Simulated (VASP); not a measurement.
# Ga (I4/mmm) in VASP: notebook

Runs on Ga. Level: PBEsol. Tasks: single point.

Everything below comes from runs of VASP 6.6.1. Logs are shortened: lines on timing, memory, paths and dates and some standing lists are left out, and cuts for length are marked.

### 1 The cell of the first run

The structure is tetragonal, space group I4/mmm (No. 139). Conventional cell: a = 2.808 Å, b = 2.808 Å, c = 4.503 Å, α = 90.00°, β = 90.00°, γ = 90.00°. Within 3.7 Å of Ga (site symmetry 4/mmm) lie 12 Ga at 2.81 to 3.00 Å.

### 2 Single point, PBEsol (strain +0.0100 x Voigt [0, 0, 1, 0, 0, 0])

Contents of INCAR:

```
SYSTEM = Ga
  ALGO = Fast
  EDIFF = 1E-6
  ENCUT = 520
  GGA = PS
  ISIF = 2
  ISMEAR = 0
  LASPH = .TRUE.
  LCHARG = .FALSE.
  LREAL = .FALSE.
  LWAVE = .FALSE.
  NBANDS = 12
  NELM = 100
  PREC = Accurate
  SIGMA = 0.15
```

Contents of KPOINTS:

```
k-points
0
G
  24 24 24
  0 0 0
```

Contents of POSCAR:

```
Ga
1.0
   -1.4040000000      1.4040000000      2.2512900000
    1.4040000000     -1.4040000000      2.2512900000
    1.4040000000      1.4040000000     -2.2512900000
Ga
1
Direct
    0.0000000000      0.0000000000      0.0000000000
```

Potentials or basis: VASP PAW PBE potentials, release 64 (Ga_d).

Started as:

```console
$ cat potpaw_PBE.64/Ga_d/POTCAR > POTCAR
$ mpirun -np 1 vasp_std > vasp.out
```

OUTCAR:

```text
SYSTEM = Ga
   EDIFF = 1E-6
   ENCUT = 520
   GGA = PS
   ISIF = 2
   ISMEAR = 0
   LASPH = .TRUE.
   LREAL = .FALSE.
   NELM = 100
   PREC = Accurate

 ion  position               nearest neighbor table
   1  0.000  0.000  0.000-

  LATTYP: Found a body centered tetragonal cell.
 ALAT       =     2.8080000000
 C/A-ratio  =     1.6034829060

  Lattice vectors:

 A1 = (  -1.4040000000,   1.4040000000,   2.2512900000)
 A2 = (   1.4040000000,  -1.4040000000,   2.2512900000)
 A3 = (   1.4040000000,   1.4040000000,  -2.2512900000)

Analysis of symmetry for initial positions (statically):
=====================================================================
 Subroutine PRICEL returns:
 Original cell was already a primitive cell.

 Routine SETGRP: Setting up the symmetry group for a
 body centered tetragonal supercell.

 Subroutine GETGRP returns: Found 16 space group operations
 (whereof 16 operations were pure point group operations)
 out of a pool of 16 trial point group operations.

The static configuration has the point symmetry D_4h.

Analysis of symmetry for dynamics (positions and initial velocities):
=====================================================================
 Subroutine PRICEL returns:
 Original cell was already a primitive cell.

 Routine SETGRP: Setting up the symmetry group for a
 body centered tetragonal supercell.

 Subroutine GETGRP returns: Found 16 space group operations
 (whereof 16 operations were pure point group operations)
 out of a pool of 16 trial point group operations.

The dynamic configuration has the point symmetry D_4h.

 Subroutine INISYM returns: Found 16 space group operations
 (whereof 16 operations are pure point group operations),
 and found     1 'primitive' translations

----------------------------------------------------------------------------------------

                                     Primitive cell

  volume of cell :      17.7511

  direct lattice vectors                    reciprocal lattice vectors
    -1.404000000  1.404000000  2.251290000     0.000000000  0.356125356  0.222094888
     1.404000000 -1.404000000  2.251290000     0.356125356  0.000000000  0.222094888
     1.404000000  1.404000000 -2.251290000     0.356125356  0.356125356  0.000000000

  length of vectors
     3.001789244  3.001789244  3.001789244     0.419703953  0.419703953  0.503637309

  position of ions in fractional coordinates (direct lattice)
     0.000000000  0.000000000  0.000000000

  ion indices of the primitive-cell ions
   primitive index   ion index
                 1           1

----------------------------------------------------------------------------------------

 KPOINTS: k-points

Automatic generation of k-mesh.
 Grid dimensions read from file:
 generate k-points for:   24   24   24

 Generating k-lattice:

  Cartesian coordinates                     Fractional coordinates (reciprocal lattice)
     0.000000000  0.014838557  0.009253954     0.041666667  0.000000000  0.000000000
     0.014838557  0.000000000  0.009253954     0.000000000  0.041666667  0.000000000
     0.014838557  0.014838557  0.000000000     0.000000000  0.000000000  0.041666667

  Length of vectors
     0.017487665  0.017487665  0.020984888

  Shift w.r.t. Gamma in fractional coordinates (k-lattice)
     0.000000000  0.000000000  0.000000000

 Subroutine IBZKPT returns following result:
 ===========================================

 Found   1063 irreducible k-points:

 Following reciprocal coordinates:
            Coordinates               Weight
  0.000000  0.000000  0.000000      1.000000
  0.041667 -0.000000  0.000000      8.000000
  0.083333  0.000000 -0.000000      8.000000
  0.125000  0.000000 -0.000000      8.000000
  0.166667  0.000000 -0.000000      8.000000
  0.208333  0.000000  0.000000      8.000000
[... 16 lines left out ...]
  0.416667  0.041667  0.000000     16.000000
  0.458333  0.041667 -0.000000     16.000000
 [... further k-points ...]
   k-points           NKPTS =   1063   k-points in BZ     NKDIM =   1063   number of bands    NBANDS=     12
   number of dos      NEDOS =    301   number of ions     NIONS =      1
   total plane-waves  NPLWV =  13824
   dimension x,y,z NGX =    24 NGY =   24 NGZ =   24
   dimension x,y,z NGXF=    48 NGYF=   48 NGZF=   48
   ions per type =               1
   NGX,Y,Z   is equivalent  to a cutoff of  13.29, 13.29, 13.29 a.u.
   NGXF,Y,Z  is equivalent  to a cutoff of  26.58, 26.58, 26.58 a.u.
 SYSTEM =  Ga
   PREC   = accura    normal or accurate (medium, high low for compatibility)
   ISTART =      0    job   : 0-new  1-cont  2-samecut
   ICHARG =      2    charge: 1-file 2-atom 10-const
   ISPIN  =      1    spin polarized calculation?
   LNONCOLLINEAR =      F non collinear calculations
   LSORBIT =      F    spin-orbit coupling
   LASPH  =      T    aspherical Exc in radial PAW
   ENCUT  =  520.0 eV  38.22 Ry    6.18 a.u.   5.58  5.58  5.58*2*pi/ulx,y,z
   NELM   =    100;   NELMIN=  2; NELMDL= -5     # of ELM steps
   EDIFF  = 0.1E-05   stopping-criterion for ELM
   LREAL  =      F    real-space projection
   EDIFFG = 0.1E-04   stopping-criterion for IOM
   NSW    =      0    number of steps for IOM
   IBRION =     -1    ionic relax: 0-MD 1-quasi-New 2-CG
   NFREE  =      0    steps in history (QN), initial steepest desc. (CG)
   ISIF   =      2    stress and relaxation
   ISYM   =      2    0-nonsym 1-usesym 2-fastsym
   POTIM  = 0.5000    time-step for ionic-motion
   TEBEG  =    0.0;   TEEND  =   0.0 temperature during run
   PSTRESS=    0.0 pullay stress
   NELECT =      13.0000    total number of electrons
   NUPDOWN=      -1.0000    fix difference up-down
   EMIN   =  10.00;   EMAX   =-10.00  energy-range for DOS
   EFERMI =   0.00;   METHOD = LEGACY
   ISMEAR =     0;   SIGMA  =   0.15  broadening in eV -4-tet -1-fermi 0-gaus
   EFERMI_NEDOS =   21; number of points for ismear=-14 and -15
   IALGO  =     68    algorithm
   IMIX   =      4    mixing-type and parameters
     AMIX     =   0.40;   BMIX     =  1.00
     AMIX_MAG =   1.60;   BMIX_MAG =  1.00
  volume/ion in A,a.u.               =      17.75       119.79
  Fermi-wavevector in a.u.,A,eV,Ry     =   1.475641  2.788557 29.626911  2.177517
  Thomas-Fermi vector in A             =   2.590265
   LORBIT       =      0    0 simple, 1 ext, 2 COOP (PROOUT), +10 PAW based schemes
   GGA     = PS    functional components
   LHFCALC =     F    Hartree Fock is set to
   AEXX    =    0.0000 exact exchange contribution
   IVDW    =     0    specifies the selected vdW correction
   LEPSILON=     F    determine dielectric tensor
   LRPA    =     F    only Hartree local field effects (RPA)
 non-spin polarized calculation
 RMM-DIIS sequential band-by-band and
 Gauss-broadening in eV      SIGMA  =   0.15
  energy-cutoff  :      520.00
  volume of cell :       17.75
 maximum number of plane-waves:       493
   NGX = 11   NGY = 11   NGZ = 11

 number of electron      12.9999994 magnetization

 Free energy of the ion-electron system (eV)
  ---------------------------------------------------
  ext. energy  EPLUGINS =         0.00000000
  ---------------------------------------------------
  free energy    TOTEN  =        -3.33680119 eV

  energy without entropy =       -3.33226523  energy(sigma->0) =       -3.33453321

 E-fermi :   5.9783     XC(G=0): -11.4594

 val. band max:        5.9767998044   @ k =  -0.2500   0.3333   0.1667
 cond. band min:       5.9811875899   @ k =  -0.4583   0.5000   0.2083
 fundamental gap:      0.0043877854
 Fermi energy:         5.9782606972

 k-point     1 :       0.0000    0.0000    0.0000
  band No.  band energies     occupation
      1      -9.0154      2.00000
      2      -8.8725      2.00000
      3      -8.8725      2.00000
      4      -8.8609      2.00000
      5      -8.7114      2.00000
      6      -5.5503      2.00000
      7      18.8777      0.00000
      8      18.8857      0.00000
      9      18.8857      0.00000
     10      22.3512      0.00000
     11      22.3953      0.00000
     12      23.0415      0.00000

 k-point     2 :       0.0417   -0.0000    0.0000
  band No.  band energies     occupation
      1      -9.0126      2.00000
      2      -8.8735      2.00000
      3      -8.8704      2.00000
      4      -8.8600      2.00000
      5      -8.7128      2.00000
      6      -5.5034      2.00000
      7      18.2260      0.00000
      8      18.7019      0.00000
      9      18.8272      0.00000
     10      21.6987      0.00000
     11      22.6991      0.00000
     12      23.1806      0.00000

 k-point     3 :       0.0833    0.0000   -0.0000
  band No.  band energies     occupation
      1      -9.0050      2.00000
      2      -8.8779      2.00000
      3      -8.8643      2.00000
      4      -8.8557      2.00000
      5      -8.7167      2.00000
      6      -5.3624      2.00000
      7      16.7471      0.00000
      8      18.2587      0.00000
      9      18.6756      0.00000
     10      21.2953      0.00000
     11      22.8437      0.00000
     12      23.5714      0.00000

 k-point     4 :       0.1250    0.0000   -0.0000
  band No.  band energies     occupation
      1      -8.9952      2.00000
      2      -8.8866      2.00000
      3      -8.8553      2.00000
      4      -8.8456      2.00000
      5      -8.7223      2.00000
      6      -5.1262      2.00000
      7      15.0200      0.00000
      8      17.6973      0.00000
      9      18.4806      0.00000
     10      21.0329      0.00000
     11      22.3513      0.00000
     12      24.1680      0.00000

 k-point     5 :       0.1667    0.0000   -0.0000
  band No.  band energies     occupation
      1      -8.9864      2.00000
      2      -8.8992      2.00000
      3      -8.8452      2.00000
      4      -8.8286      2.00000
      5      -8.7280      2.00000
      6      -4.7935      2.00000
      7      13.2543      0.00000
      8      17.1120      0.00000
      9      18.2854      0.00000
     10      20.7687      0.00000
     11      21.7999      0.00000
     12      24.8403      0.00000
[... 228 lines left out ...]
      1      -8.9930      2.00000
      2      -8.9602      2.00000
      3      -8.8409      2.00000
      4      -8.7143      2.00000
      5      -8.7000      2.00000
      6      -2.2249      2.00000
      7       6.3249      0.00108
      8      15.0774      0.00000
      9      17.0972      0.00000
     10      19.1499      0.00000
     11      21.1941      0.00000
     12      23.4170      0.00000

 k-point    22 :       0.3750    0.0417   -0.0000
  band No.  band energies     occupation
      1      -9.0030      2.00000
      2      -8.9679      2.00000
      3      -8.8480      2.00000
      4      -8.6989      2.00000
      5      -8.6777      2.00000
      6      -1.3822      2.00000
      7       4.8997      2.00000
      8      14.7721      0.00000
      9      17.1299      0.00000
     10      18.9480      0.00000
     11      21.0746      0.00000
     12      23.1013      0.00000

 k-point    23 :       0.4167    0.0417    0.0000
  band No.  band energies     occupation
      1      -9.0124      2.00000
      2      -8.9721      2.00000
      3      -8.8540      2.00000
      4      -8.6904      2.00000
      5      -8.6573      2.00000
      6      -0.4507      2.00000
      7       3.5656      2.00000
      8      14.5403      0.00000
      9      17.2165      0.00000
     10      18.8246      0.00000
     11      20.9052      0.00000
     12      23.0269      0.00000

 k-point    24 :       0.4583    0.0417   -0.0000
  band No.  band energies     occupation
      1      -9.0184      2.00000
      2      -8.9739      2.00000
      3      -8.8579      2.00000
      4      -8.6864      2.00000
      5      -8.6443      2.00000
      6       0.5443      2.00000
      7       2.3488      2.00000
      8      14.3894      0.00000
      9      17.3353      0.00000
     10      18.7758      0.00000
     11      20.7466      0.00000
     12      23.1584      0.00000

 [... further k-points ...]

------------------------ aborting loop because EDIFF is reached ----------------------------------------

  FORCE on cell =-STRESS in cart. coord.  units (eV):
  Direction    XX          YY          ZZ          XY          YZ          ZX
  --------------------------------------------------------------------------------------
  -------------------------------------------------------------------------------------
  Total       -0.0070488     -0.0070488     -0.0053902      0.0000000      0.0000000      0.0000000
  in kB       -0.6362123     -0.6362123     -0.4865067      0.0000000      0.0000000      0.0000000
  external PRESSURE =      -0.5863104 kB  Pullay stress =       0.0000000 kB

 VOLUME and BASIS-vectors are now :
 -----------------------------------------------------------------------------
  energy-cutoff  :      520.00
  volume of cell :       17.75
      direct lattice vectors                 reciprocal lattice vectors
    -1.404000000  1.404000000  2.251290000     0.000000000  0.356125356  0.222094888
     1.404000000 -1.404000000  2.251290000     0.356125356  0.000000000  0.222094888
     1.404000000  1.404000000 -2.251290000     0.356125356  0.356125356  0.000000000

 POSITION                                       TOTAL-FORCE (eV/Angst)
 -----------------------------------------------------------------------------------
      0.00000      0.00000      0.00000        -0.000000      0.000000      0.000000
 -----------------------------------------------------------------------------------
    total drift:                                0.000000      0.000000     -0.000000

  FREE ENERGIE OF THE ION-ELECTRON SYSTEM (eV)
  ---------------------------------------------------
  free  energy   TOTEN  =        -3.3368011875 eV

  energy  without entropy=       -3.3322652279  energy(sigma->0) =       -3.33453321
```

Run time: 2.2 min. Hardware: 1 thread of Intel Xeon Platinum 8259CL at 2.50GHz (Skylake/Cascade Lake), shared host; peak memory 0.32 GiB.

Results:

```
Free energy            : -3.3368 eV
Pressure               : -0.1 GPa
Band gap on the k mesh : zero (an odd number of electrons rules out a gap without spin polarisation)
```

Caveat: the cell differs from its parent crystal (strain +0.0100 x Voigt [0, 0, 1, 0, 0, 0]); the PAW data sets were made with another functional, which shifts forces and pressure a little.

### 3 Single point, PBEsol (strain +0.0200 x Voigt [0, 0, 1, 0, 0, 0])

Contents of INCAR:

```
SYSTEM = Ga
  PREC = Accurate
  ENCUT = 520
  EDIFF = 1E-6
  ISMEAR = 0
  SIGMA = 0.15
  LREAL = .False.
  LASPH = .True.
  NELM = 60
  ALGO = Fast
  ISIF = 2
  LWAVE = .False.
  LCHARG = .False.
  GGA = PS
  NBANDS = 12
```

Contents of KPOINTS:

```
regular mesh
0
Gamma
  24 24 24
  0 0 0
```

Contents of POSCAR:

```
Ga
1.0
   -1.4040000000      1.4040000000      2.2735800000
    1.4040000000     -1.4040000000      2.2735800000
    1.4040000000      1.4040000000     -2.2735800000
Ga
1
Direct
    0.0000000000      0.0000000000      0.0000000000
```

Potentials or basis: VASP PAW PBE potentials, release 64 (Ga_d).

Started as:

```console
$ cat potpaw_PBE.64/Ga_d/POTCAR > POTCAR
$ mpirun -np 1 vasp_std > vasp.out
```

It took 2.5 min on 1 thread of Intel Xeon Platinum 8259CL at 2.50GHz (Skylake/Cascade Lake), shared host; peak memory 0.32 GiB.

Results (log left out):

| Quantity | Value |
| --- | --- |
| Free energy | -3.3364 eV |
| Pressure | -0.6 GPa |
| Band gap on the k mesh | zero (an odd number of electrons rules out a gap without spin polarisation) |

Levels at points of the mesh, in eV from the Fermi level:
```
           k point  band 4  band 5  band 6  band 7  band 8  band 9
(0.00, 0.00, 0.00)  -14.84  -14.68  -11.45   12.74   12.81   12.81
(0.50, 0.00, 0.00)  -14.66  -14.61   -4.93   -4.19    8.30   11.98
(0.50, 0.50, 0.00)  -14.65  -14.53   -2.11   -1.23    3.94    5.01
(0.50, 0.50, 0.50)  -14.62  -14.62   -4.10   -3.72    6.72    6.72
```

Caveat: the cell differs from its parent crystal (strain +0.0200 x Voigt [0, 0, 1, 0, 0, 0]); the PAW data sets were made with another functional, which shifts forces and pressure a little.

[end of part 1 of 2]

The gap in the log of VASP goes by the Fermi energy; the results here count the filled bands.